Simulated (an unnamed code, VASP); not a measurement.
## Yb3BP3: VASP beside the unnamed code

```
CELL_PARAMETERS angstrom
5.33361 0.00000 0.00000
0.00000 5.33361 0.00000
0.00000 0.00000 5.33361
ATOMIC_POSITIONS crystal
Yb 0.50000 0.50000 0.00000
Yb 0.00000 0.50000 0.50000
Yb 0.50000 0.00000 0.50000
B 0.50000 0.50000 0.50000
P 0.50000 0.00000 0.00000
P 0.00000 0.50000 0.00000
P 0.00000 0.00000 0.50000
```

Alike in both runs: task single point; functional PBE; k mesh 8 × 8 × 8; occupations gaussian, width 0.1 eV; no spin polarisation.

```csv
,VASP,unnamed code
version,VASP 6.6.1,unnamed code
potentials or method,"VASP PAW PBE potentials, release 64 (Yb, B, P)","scalar-relativistic, plane waves, PAW"
plane-wave cutoff (eV),520,420
valence electrons in the cell,90,90
```

```tsv
	VASP	unnamed code	unnamed code less VASP
gap on the k mesh at the Fermi level (eV)	none	none	-
pressure (GPa)	4.1	3.9	-0.15
```

A gap of «none» marks a metal or a gap that the smearing closes.

Spin-orbit coupling is off throughout.

Cost of the runs:

|  | VASP | unnamed code |
| --- | --- | --- |
| wall time | not given | 21 s |
| run on | 1 core | 1 thread |
| processor | Intel Xeon 8259CL | Arm Neoverse V2 |
| launch command | `mpirun -np 1 vasp_std > vasp.out` | `dft run input.yaml --threads 1 --pin off --max-ram 2048MiB --backend cpu --events-out ev --progress --plain --runs-dir out` |

Each time is that of a single run on a host shared with other jobs, which can slow it. A run may also have computed things that aren't shown. The unnamed code was a development build.
